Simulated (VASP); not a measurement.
# MgO (Fm-3m) in VASP: notebook

Aim: see how the results for MgO move with the level of theory and the settings. Levels: PBE, r2SCAN. Tasks: single point.

Program: VASP 6.6.1. These are calculated values, not measurements. Logs are shortened: lines on timing, memory, paths and dates and some standing lists are left out, and cuts for length are marked.

## 1. The cell of the first run

Symmetry: Fm-3m, No. 225, cubic system. Conventional cell: a = 4.254 Å, b = 4.254 Å, c = 4.254 Å, α = 90.00°, β = 90.00°, γ = 90.00°. Within 2.8 Å of Mg (site symmetry m-3m) lie 6 O at 2.13 Å. Within 2.8 Å of O (site symmetry m-3m) lie 6 Mg at 2.13 Å.

## 2. Single point, PBE

The input, INCAR:

```
SYSTEM = MgO
ALGO     = Normal         ! electronic algorithm
EDIFF    = 1E-6           ! SCF threshold, eV
ENCUT    = 600            ! plane-wave cutoff, eV
GGA      = PE             ! functional
GGA_COMPAT= .FALSE.      
ISIF     = 2              ! what is computed and relaxed
ISMEAR   = -1             ! smearing method
LASPH    = .TRUE.         ! aspherical terms in the spheres
LCHARG   = .FALSE.        ! write CHGCAR
LREAL    = Auto         
LWAVE    = .FALSE.        ! write WAVECAR
NBANDS   = 86             ! bands
NELM     = 120            ! most SCF steps
PREC     = Accurate       ! precision mode
SIGMA    = 0.01           ! smearing width, eV
```

The input, KPOINTS:

```
k-points
0
G
  1 1 1
  0 0 0
```

The input, POSCAR:

```
MgO
1.0
   -4.2536075200      4.2536075200      4.2536075200
    4.2536075200     -4.2536075200      4.2536075200
    4.2536075200      4.2536075200     -4.2536075200
Mg O
16 16
Direct
    0.0000000000      0.0000000000      0.0000000000
    0.0000000000      0.2500000000      0.7500000000
    0.0000000000      0.5000000000      0.5000000000
    0.0000000000      0.7500000000      0.2500000000
    0.2500000000      0.0000000000      0.7500000000
    0.2500000000      0.2500000000      0.5000000000
    0.2500000000      0.5000000000      0.2500000000
    0.2500000000      0.7500000000      0.0000000000
    0.5000000000      0.0000000000      0.5000000000
    0.5000000000      0.2500000000      0.2500000000
    0.5000000000      0.5000000000      0.0000000000
    0.5000000000      0.7500000000      0.7500000000
    0.7500000000      0.0000000000      0.2500000000
    0.7500000000      0.2500000000      0.0000000000
    0.7500000000      0.5000000000      0.7500000000
    0.7500000000      0.7500000000      0.5000000000
    0.0000000000      0.0000000000      0.5000000000
    0.0000000000      0.2500000000      0.2500000000
    0.0000000000      0.5000000000      0.0000000000
    0.0000000000      0.7500000000      0.7500000000
    0.2500000000      0.0000000000      0.2500000000
    0.2500000000      0.2500000000      0.0000000000
    0.2500000000      0.5000000000      0.7500000000
    0.2500000000      0.7500000000      0.5000000000
    0.5000000000      0.0000000000      0.0000000000
    0.5000000000      0.2500000000      0.7500000000
    0.5000000000      0.5000000000      0.5000000000
    0.5000000000      0.7500000000      0.2500000000
    0.7500000000      0.0000000000      0.7500000000
    0.7500000000      0.2500000000      0.5000000000
    0.7500000000      0.5000000000      0.2500000000
    0.7500000000      0.7500000000      0.0000000000
```

Potentials or basis: VASP PAW PBE potentials, release 64 (Mg, O).

The run is started by

```
cat potpaw_PBE.64/Mg/POTCAR potpaw_PBE.64/O/POTCAR > POTCAR
mpirun -np 1 vasp_gam > vasp.out
```

OUTCAR:

```text
SYSTEM = MgO
   EDIFF = 1E-6
   ENCUT = 600
   GGA = PE
   ISIF = 2
   ISMEAR = -1
   LASPH = .TRUE.
   LREAL = Auto
   NELM = 120
   PREC = Accurate

 ion  position               nearest neighbor table
   1  0.000  0.000  0.000-  18 2.13  20 2.13  21 2.13  22 2.13  29 2.13  32 2.13  14 3.01   2 3.01
                             4 3.01   5 3.01   6 3.01   8 3.01  13 3.01  16 3.01  10 3.01   7 3.01
   2  0.000  0.250  0.750-  17 2.13  19 2.13  22 2.13  23 2.13  29 2.13  30 2.13  15 3.01   1 3.01
                             3 3.01   5 3.01   6 3.01   7 3.01  14 3.01  13 3.01  11 3.01   8 3.01
   3  0.000  0.500  0.500-  18 2.13  20 2.13  23 2.13  24 2.13  30 2.13  31 2.13  16 3.01   2 3.01
                             4 3.01   6 3.01   7 3.01   8 3.01  15 3.01  14 3.01  12 3.01   5 3.01
   4  0.000  0.750  0.250-  17 2.13  19 2.13  21 2.13  24 2.13  31 2.13  32 2.13  16 3.01   1 3.01
                             3 3.01   5 3.01   7 3.01   8 3.01  13 3.01  15 3.01   9 3.01   6 3.01
   5  0.250  0.000  0.750-  17 2.13  20 2.13  22 2.13  24 2.13  25 2.13  26 2.13  12 3.01   1 3.01
                             2 3.01   6 3.01   8 3.01   9 3.01  10 3.01   4 3.01  14 3.01  11 3.01
   6  0.250  0.250  0.500-  17 2.13  18 2.13  21 2.13  23 2.13  26 2.13  27 2.13  11 3.01   2 3.01
                             3 3.01   5 3.01   7 3.01   9 3.01  10 3.01   1 3.01  15 3.01  12 3.01
   7  0.250  0.500  0.250-  18 2.13  19 2.13  22 2.13  24 2.13  27 2.13  28 2.13  12 3.01   3 3.01
                             4 3.01   6 3.01   8 3.01  10 3.01  11 3.01   2 3.01  16 3.01   9 3.01
   8  0.250  0.750  0.000-  19 2.13  20 2.13  21 2.13  23 2.13  25 2.13  28 2.13  12 3.01   1 3.01
                             4 3.01   5 3.01   7 3.01   9 3.01  11 3.01   3 3.01  13 3.01  10 3.01
   9  0.500  0.000  0.500-  21 2.13  24 2.13  26 2.13  28 2.13  29 2.13  30 2.13  16 3.01   5 3.01
[... 17 lines left out ...]
  19  0.000  0.500  0.000-   2 2.13   4 2.13   7 2.13   8 2.13  14 2.13  15 2.13
  20  0.000  0.750  0.750-   1 2.13   3 2.13   5 2.13   8 2.13  15 2.13  16 2.13
  21  0.250  0.000  0.250-   1 2.13   4 2.13   6 2.13   8 2.13   9 2.13  10 2.13
  22  0.250  0.250  0.000-   1 2.13   2 2.13   5 2.13   7 2.13  10 2.13  11 2.13
[... 8 lines left out ...]
  31  0.750  0.500  0.250-   3 2.13   4 2.13  10 2.13  11 2.13  14 2.13  16 2.13
  32  0.750  0.750  0.000-   1 2.13   4 2.13  11 2.13  12 2.13  13 2.13  15 2.13

  LATTYP: Found a body centered cubic cell.
 ALAT       =     8.5072150400

  Lattice vectors:

 A1 = (  -4.2536075200,   4.2536075200,   4.2536075200)
 A2 = (   4.2536075200,  -4.2536075200,   4.2536075200)
 A3 = (   4.2536075200,   4.2536075200,  -4.2536075200)

Analysis of symmetry for initial positions (statically):
=====================================================================
 Subroutine PRICEL returns following result:

  LATTYP: Found a face centered cubic cell.
 ALAT       =     4.2536075200

  Lattice vectors:

 A1 = (   2.1268037600,  -2.1268037600,   0.0000000000)
 A2 = (  -0.0000000000,  -2.1268037600,  -2.1268037600)
 A3 = (   2.1268037600,  -0.0000000000,  -2.1268037600)

  16 primitive cells build up your supercell.

 Routine SETGRP: Setting up the symmetry group for a
 body centered cubic supercell.

 Subroutine GETGRP returns: Found 48 space group operations
 (whereof 48 operations were pure point group operations)
 out of a pool of 48 trial point group operations.

The static configuration has the point symmetry O_h .

Analysis of symmetry for dynamics (positions and initial velocities):
=====================================================================
 Subroutine PRICEL returns following result:

  LATTYP: Found a face centered cubic cell.
 ALAT       =     4.2536075200

  Lattice vectors:

 A1 = (   2.1268037600,  -2.1268037600,   0.0000000000)
 A2 = (  -0.0000000000,  -2.1268037600,  -2.1268037600)
 A3 = (   2.1268037600,  -0.0000000000,  -2.1268037600)

  16 primitive cells build up your supercell.

 Routine SETGRP: Setting up the symmetry group for a
 body centered cubic supercell.

 Subroutine GETGRP returns: Found 48 space group operations
 (whereof 48 operations were pure point group operations)
 out of a pool of 48 trial point group operations.

The dynamic configuration has the point symmetry O_h .

 Subroutine INISYM returns: Found 48 space group operations
 (whereof 48 operations are pure point group operations),
 and found    16 'primitive' translations

----------------------------------------------------------------------------------------

                                     Primitive cell

  volume of cell :      19.2403

  direct lattice vectors                    reciprocal lattice vectors
     2.126803760 -2.126803760  0.000000000     0.235094563 -0.235094563  0.235094563
    -0.000000000 -2.126803760 -2.126803760    -0.235094563 -0.235094563 -0.235094563
[... 50 lines left out ...]
   NGXF,Y,Z  is equivalent  to a cutoff of  27.08, 27.08, 27.08 a.u.
 SYSTEM =  MgO
   PREC   = accura    normal or accurate (medium, high low for compatibility)
   ISTART =      0    job   : 0-new  1-cont  2-samecut
   ICHARG =      2    charge: 1-file 2-atom 10-const
   ISPIN  =      1    spin polarized calculation?
   LNONCOLLINEAR =      F non collinear calculations
   LSORBIT =      F    spin-orbit coupling
   LASPH  =      T    aspherical Exc in radial PAW
   ENCUT  =  600.0 eV  44.10 Ry    6.64 a.u.  14.71 14.71 14.71*2*pi/ulx,y,z
   NELM   =    120;   NELMIN=  2; NELMDL= -5     # of ELM steps
   EDIFF  = 0.1E-05   stopping-criterion for ELM
   LREAL  =      T    real-space projection
   EDIFFG = 0.1E-04   stopping-criterion for IOM
   NSW    =      0    number of steps for IOM
   IBRION =     -1    ionic relax: 0-MD 1-quasi-New 2-CG
   NFREE  =      0    steps in history (QN), initial steepest desc. (CG)
   ISIF   =      2    stress and relaxation
   ISYM   =      2    0-nonsym 1-usesym 2-fastsym
   POTIM  = 0.5000    time-step for ionic-motion
   TEBEG  =    0.0;   TEEND  =   0.0 temperature during run
   PSTRESS=    0.0 pullay stress
   NELECT =     128.0000    total number of electrons
   NUPDOWN=      -1.0000    fix difference up-down
   EMIN   =  10.00;   EMAX   =-10.00  energy-range for DOS
   EFERMI =   0.00;   METHOD = LEGACY
   ISMEAR =    -1;   SIGMA  =   0.01  broadening in eV -4-tet -1-fermi 0-gaus
   EFERMI_NEDOS =   21; number of points for ismear=-14 and -15
   IALGO  =     38    algorithm
   IMIX   =      4    mixing-type and parameters
     AMIX     =   0.40;   BMIX     =  1.00
     AMIX_MAG =   1.60;   BMIX_MAG =  1.00
  volume/ion in A,a.u.               =       9.62        64.92
  Fermi-wavevector in a.u.,A,eV,Ry     =   1.221896  2.309048 20.313888  1.493029
  Thomas-Fermi vector in A             =   2.357062
   LORBIT       =      0    0 simple, 1 ext, 2 COOP (PROOUT), +10 PAW based schemes
   GGA     = PE    functional components
   LHFCALC =     F    Hartree Fock is set to
   AEXX    =    0.0000 exact exchange contribution
   IVDW    =     0    specifies the selected vdW correction
   LEPSILON=     F    determine dielectric tensor
   LRPA    =     F    only Hartree local field effects (RPA)
 non-spin polarized calculation
  energy-cutoff  :      600.00
  volume of cell :      307.85
 maximum number of plane-waves:      5093
 NGX is ok and might be reduce to    60

 number of electron     128.0000053 magnetization

 Free energy of the ion-electron system (eV)
  ---------------------------------------------------
  ext. energy  EPLUGINS =         0.00000000
  ---------------------------------------------------
  free energy    TOTEN  =      -190.04863687 eV

  energy without entropy =     -190.04863687  energy(sigma->0) =     -190.04863687

 E-fermi :   3.2933     XC(G=0): -10.9340

 val. band max:        2.9992671022   @ k =   0.0000   0.0000   0.0000
 cond. band min:       7.4276241134   @ k =   0.0000   0.0000   0.0000
 fundamental gap:      4.4283570112
 Fermi energy:         3.2933466123

 k-point     1 :       0.0000    0.0000    0.0000
  band No.  band energies     occupation
      1     -14.1190      2.00000
      2     -12.9712      2.00000
      3     -12.9712      2.00000
      4     -12.9712      2.00000
      5     -12.9712      2.00000
      6     -12.9712      2.00000
[... 68 lines left out ...]
     75      12.1947      0.00000
     76      12.1947      0.00000
 [bands above 76 left out]

------------------------ aborting loop because EDIFF is reached ----------------------------------------

  FORCE on cell =-STRESS in cart. coord.  units (eV):
  Direction    XX          YY          ZZ          XY          YZ          ZX
  --------------------------------------------------------------------------------------
  -------------------------------------------------------------------------------------
  Total       -2.6212359     -2.6212359     -2.6212359      0.0000000      0.0000000     -0.0000000
  in kB      -13.6422011    -13.6422011    -13.6422011      0.0000000      0.0000000     -0.0000000
  external PRESSURE =     -13.6422011 kB  Pullay stress =       0.0000000 kB

 VOLUME and BASIS-vectors are now :
 -----------------------------------------------------------------------------
  energy-cutoff  :      600.00
  volume of cell :      307.85
      direct lattice vectors                 reciprocal lattice vectors
    -4.253607520  4.253607520  4.253607520     0.000000000  0.117547281  0.117547281
     4.253607520 -4.253607520  4.253607520     0.117547281  0.000000000  0.117547281
     4.253607520  4.253607520 -4.253607520     0.117547281  0.117547281  0.000000000

 POSITION                                       TOTAL-FORCE (eV/Angst)
 -----------------------------------------------------------------------------------
      0.00000      0.00000      0.00000         0.000000     -0.000000     -0.000000
      4.25361      2.12680     -2.12680        -0.000000      0.000000     -0.000000
      4.25361      0.00000      0.00000        -0.000000      0.000000     -0.000000
      4.25361     -2.12680      2.12680        -0.000000      0.000000     -0.000000
      2.12680      4.25361     -2.12680        -0.000000      0.000000     -0.000000
      2.12680      2.12680      0.00000         0.000000      0.000000      0.000000
[... 24 lines left out ...]
     -0.00000      2.12680      4.25361         0.000000     -0.000000      0.000000
      0.00000      0.00000      6.38041         0.000000     -0.000000      0.000000
 -----------------------------------------------------------------------------------
    total drift:                               -0.000000     -0.000000      0.000000

  FREE ENERGIE OF THE ION-ELECTRON SYSTEM (eV)
  ---------------------------------------------------
  free  energy   TOTEN  =      -190.0486368731 eV

  energy  without entropy=     -190.0486368731  energy(sigma->0) =     -190.04863687
```

Wall time 2.8 min (1 thread of Intel Xeon 8259CL, shared host); peak memory 0.46 GiB.

Results:

```yaml
Free_energy: -190.0486 eV
Pressure: -1.4 GPa
Band_gap_on_the_k_mesh: 4.43 eV
```

Levels at points of the mesh, in eV from the valence-band top:
| k point | band 60 | band 61 | band 62 | band 63 | band 64 | band 65 | band 66 | band 67 | band 68 | band 69 |
| --- | --- | --- | --- | --- | --- | --- | --- | --- | --- | --- |
| (0.00, 0.00, 0.00) | -0.62 | -0.62 | 0.00 | 0.00 | 0.00 | 4.43 | 9.06 | 9.06 | 9.06 | 9.20 |

Caveat: the k points lie up to 1.04 Å⁻¹ apart; an odd mesh through Γ misses points on the zone boundary, where band edges can lie.

## 3. Single point, r2SCAN

The input, POSCAR:

```
MgO
1.0
    0.0000000000      2.1268037595      2.1268037595
    2.1268037595      0.0000000000      2.1268037595
    2.1268037595      2.1268037595      0.0000000000
Mg O
1 1
Direct
    0.0000000000      0.0000000000      0.0000000000
    0.5000000001      0.5000000001      0.5000000001
```

The input, INCAR.step1:

```
SYSTEM = MgO
ALGO     = Normal         ! electronic algorithm
EDIFF    = 1E-5           ! SCF threshold, eV
ENCUT    = 660            ! plane-wave cutoff, eV
GGA      = PE             ! functional
GGA_COMPAT= .FALSE.      
ISMEAR   = -1             ! smearing method
LASPH    = .TRUE.         ! aspherical terms in the spheres
LCHARG   = .FALSE.        ! write CHGCAR
LREAL    = .FALSE.        ! projectors in reciprocal space
LWAVE    = .TRUE.         ! write WAVECAR
NBANDS   = 11             ! bands
NELM     = 120            ! most SCF steps
PREC     = Accurate       ! precision mode
SIGMA    = 0.01           ! smearing width, eV
```

The input, INCAR.step2:

```
SYSTEM = MgO
ALGO     = Normal         ! electronic algorithm
EDIFF    = 1E-6           ! SCF threshold, eV
ENCUT    = 660            ! plane-wave cutoff, eV
GGA_COMPAT= .FALSE.      
ISIF     = 2              ! what is computed and relaxed
ISMEAR   = -1             ! smearing method
ISTART   = 1            
LASPH    = .TRUE.         ! aspherical terms in the spheres
LCHARG   = .FALSE.        ! write CHGCAR
LMIXTAU  = .TRUE.       
LREAL    = .FALSE.        ! projectors in reciprocal space
LWAVE    = .FALSE.        ! write WAVECAR
METAGGA  = R2SCAN         ! meta-GGA
NBANDS   = 11             ! bands
NELM     = 120            ! most SCF steps
PREC     = Accurate       ! precision mode
SIGMA    = 0.01           ! smearing width, eV
```

The input, KPOINTS:

```
k-points
0
G
  11 11 11
  0 0 0
```

Potentials or basis: VASP PAW PBE potentials, release 64 (Mg, O).

The run is started by

```
cat potpaw_PBE.64/Mg/POTCAR potpaw_PBE.64/O/POTCAR > POTCAR
cp INCAR.step1 INCAR
mpirun -np 1 vasp_std > vasp.out
cp INCAR.step2 INCAR
mpirun -np 1 vasp_std > vasp.out
```

Run time: 2.4 min. Hardware: 1 thread of Intel Xeon 8259CL, shared host; peak memory 0.17 GiB.

Results (log left out):

| Property | Result |
| --- | --- |
| Free energy | -16.1518 eV |
| Pressure | -6.8 GPa |
| Band gap on the k mesh | 5.32 eV |

Levels at points of the mesh, in eV from the valence-band top:
| k point | band 1 | band 2 | band 3 | band 4 | band 5 | band 6 | band 7 | band 8 |
| --- | --- | --- | --- | --- | --- | --- | --- | --- |
| (0.00, 0.00, 0.00) | -18.05 | 0.00 | 0.00 | 0.00 | 5.32 | 16.66 | 16.66 | 16.66 |

Caveat: the cell stands under tension; the PAW data sets were made with another functional, which shifts forces and pressure a little.

## 4. Single point, PBE

The input, INCAR:

```
PREC = Accurate
ENCUT = 600
EDIFF = 1E-6
ISMEAR = -1
SIGMA = 0.01
LREAL = Auto
LASPH = True
NELM = 120
ALGO = Normal
ISIF = 2
LWAVE = False
LCHARG = False
GGA = PE
NBANDS = 86
GGA_COMPAT = False
```

The input, KPOINTS:

```
Automatic mesh
0
Gamma
  1 1 1
  0.25 0.25 0.25
```

The input, POSCAR:

```
MgO
1.0
   -4.2536075190      4.2536075190      4.2536075190
    4.2536075190     -4.2536075190      4.2536075190
    4.2536075190      4.2536075190     -4.2536075190
Mg O
16 16
Direct
    0.0000000000      0.0000000000      0.0000000000
    0.0000000000      0.2500000000      0.7500000000
    0.0000000000      0.5000000000      0.5000000000
    0.0000000000      0.7500000000      0.2500000000
    0.2500000000      0.0000000000      0.7500000000
    0.2500000000      0.2500000000      0.5000000000
    0.2500000000      0.5000000000      0.2500000000
    0.2500000000      0.7500000000      0.0000000000
    0.5000000000      0.0000000000      0.5000000000
    0.5000000000      0.2500000000      0.2500000000
    0.5000000000      0.5000000000      0.0000000000
    0.5000000000      0.7500000000      0.7500000000
    0.7500000000      0.0000000000      0.2500000000
    0.7500000000      0.2500000000      0.0000000000
    0.7500000000      0.5000000000      0.7500000000
    0.7500000000      0.7500000000      0.5000000000
    0.0000000000      0.0000000000      0.5000000000
    0.0000000000      0.2500000000      0.2500000000
    0.0000000000      0.5000000000      0.0000000000
    0.0000000000      0.7500000000      0.7500000000
    0.2500000000      0.0000000000      0.2500000000
    0.2500000000      0.2500000000      0.0000000000
    0.2500000000      0.5000000000      0.7500000000
    0.2500000000      0.7500000000      0.5000000000
    0.5000000000      0.0000000000      0.0000000000
    0.5000000000      0.2500000000      0.7500000000
    0.5000000000      0.5000000000      0.5000000000
    0.5000000000      0.7500000000      0.2500000000
    0.7500000000      0.0000000000      0.7500000000
    0.7500000000      0.2500000000      0.5000000000
    0.7500000000      0.5000000000      0.2500000000
    0.7500000000      0.7500000000      0.0000000000
```

The run is started by

```
cat potpaw_PBE.64/Mg/POTCAR potpaw_PBE.64/O/POTCAR > POTCAR
mpirun -np 1 vasp_std > vasp.out
```

Run time: 75 s. Hardware: 1 thread of Intel Xeon (Emerald Rapids), shared host; peak memory 0.46 GiB.

The run converged. Its results:

* Free energy: -190.5283 eV
* Pressure: -0.9 GPa
* Band gap on the k mesh: 7.14 eV

Levels at points of the mesh, in eV from the valence-band top:
```tsv
k point	band 60	band 61	band 62	band 63	band 64	band 65	band 66	band 67	band 68	band 69
(0.25, 0.25, 0.25)	0.00	0.00	0.00	0.00	0.00	7.14	7.14	7.14	7.14	9.81
```

Caveat: the k points lie up to 1.04 Å⁻¹ apart; a shifted mesh leaves out Γ, where band edges can lie.

## 5. Overview

```csv
level,cell,k mesh,cutoff (eV),gap on the mesh (eV),pressure (GPa)
PBE,"a = 7.367 Å, angles 109.5°, 32 atoms, atomic positions A",1 × 1 × 1,600,4.43,-1.4
r2SCAN,"a = 3.008 Å, angles 60.0°, 2 atoms, atomic positions B",11 × 11 × 11,660,5.32,-6.8
PBE,"a = 7.367 Å, angles 109.5°, 32 atoms, atomic positions A","1 × 1 × 1, shifted",600,7.14,-0.9
```

Alike in all rows: task single point; potentials or basis VASP PAW PBE potentials, release 64 (Mg, O); no spin polarisation; smearing fermi-dirac 0.01 eV.

Caveats: some runs use coarse meshes; an odd mesh through Γ misses points on the zone boundary, where band edges can lie (at least some runs); the cell stands under tension (at least some runs); the PAW data sets were made with another functional, which shifts forces and pressure a little (at least some runs); a shifted mesh leaves out Γ, where band edges can lie (at least some runs).

Total energies depend on the potentials used, so only differences within one code and one set of settings carry meaning.
